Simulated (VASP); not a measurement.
Set up this calculation in VASP 6.6.1, as the native input.

```yaml
Task: single point
Functional: PBE
Potentials_or_basis: VASP PAW PBE potentials, release 64 (Pt, S)
Cutoff: 520 eV
k_mesh: 12 × 12 × 1
Occupations: fermi-dirac, width 0.02 eV
Spin: no spin polarisation
Dipole_correction: yes
Further_INCAR_settings: ALGO = Normal; EDIFF = 1e-07; NBANDS = 18
```

The structure of PtS2 lies in POSCAR:

```
PtS2
1.0
    3.6795233557      0.0000000000      0.0000000000
   -1.8397616779      3.1865606999      0.0000000000
    0.0000000000      0.0000000000     29.6849614792
Pt S
1 2
Direct
    0.0000000000      0.0000000000      0.3031838194
    0.3333333333      0.6666666667      0.3424435109
    0.6666666667      0.3333333333      0.2639241279
```

This cell differs from its parent crystal: strain +4.0%.

One way to write it, as run:

INCAR

```
SYSTEM = PtS2
PREC     = Accurate       ! precision mode
ENCUT    = 520            ! plane-wave cutoff, eV
EDIFF    = 1E-7           ! SCF threshold, eV
ISMEAR   = -1             ! smearing method
SIGMA    = 0.02           ! smearing width, eV
LREAL    = .False.        ! projectors in reciprocal space
LASPH    = .True.         ! aspherical terms in the spheres
NELM     = 60             ! most SCF steps
ALGO     = Normal         ! electronic algorithm
ISIF     = 2              ! what is computed and relaxed
LWAVE    = .False.        ! write WAVECAR
LCHARG   = .False.        ! write CHGCAR
LDIPOL   = .True.       
IDIPOL   = 3            
DIPOL    = 0.5 0.5 0.303
GGA      = PE             ! functional
NBANDS   = 18             ! bands
```

KPOINTS

```
regular mesh
0
Gamma
  12 12 1
  0 0 0
```

Potentials or basis: VASP PAW PBE potentials, release 64 (Pt, S).

Command:

```console
$ cat potpaw_PBE.64/Pt/POTCAR potpaw_PBE.64/S/POTCAR > POTCAR
$ mpirun -np 1 vasp_std > vasp.out
```

It gave:

```yaml
Largest_force: 0.036 eV/Å
Band_gap_on_the_k_mesh: 1.56 eV, indirect (least direct gap 1.64 eV)
```

Caveat: the cell differs from its parent crystal (strain +4.0%); spin-orbit coupling is left out, which moves the levels of the heavy elements.

Run time: 100 s on 1 thread of Intel(R) Xeon(R) 6975P-C (Granite Rapids), on a shared host, peak memory 0.46 GiB.
